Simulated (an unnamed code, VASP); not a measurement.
# ZnF2 in VASP and in the unnamed code

```
Zn F
1.0
     4.60779    0.00000    0.00000
     0.00000    4.60779    0.00000
     0.00000    0.00000    3.06525
Zn F
2 4
Direct
  0.00000 0.00000 0.00000
  0.50000 0.50000 0.50000
  0.30169 0.30169 0.00000
  0.19831 0.80169 0.50000
  0.69831 0.69831 0.00000
  0.80169 0.19831 0.50000
```

Alike in both runs: functional r2SCAN; k mesh 6 × 6 × 10; occupations fermi-dirac, width 0.02 eV; no spin polarisation.

The unnamed code relaxed the structure, and its values are those at the end. VASP's run is a single point on that final structure, the one shown.

```csv
,VASP,unnamed code
version,VASP 6.6.1,unnamed code
potentials or method,"VASP PAW PBE potentials, release 64 (Zn, F)",PAW plane waves
plane-wave cutoff (eV),660,500
valence electrons in the cell,52,52
```

The unnamed code gave:

| Property | Result |
| --- | --- |
| gap on the k mesh at the Fermi level (eV) | 4.34 |
| pressure (GPa) | 8.6 |

Task: Which values does VASP return?

Result: gap on the k mesh at the Fermi level (eV): 4.28; pressure (GPa): 9.0.

VASP's potentials were made for PBE, not for r2SCAN. The unnamed code's warnings: stress scf threshold loose.

Cost of the runs:

- unnamed code: 13 s of wall time on 2 threads of an AMD EPYC 9R45 (Zen 5), started by `dft run input.yaml --threads 2 --pin off --max-ram 5632MiB --backend cpu --events-out ev --progress --plain --runs-dir out`.

Each time is that of a single run on a shared host, so it is rough. The unnamed code's time covers its whole relaxation, of 4 steps. The unnamed code was a development build.
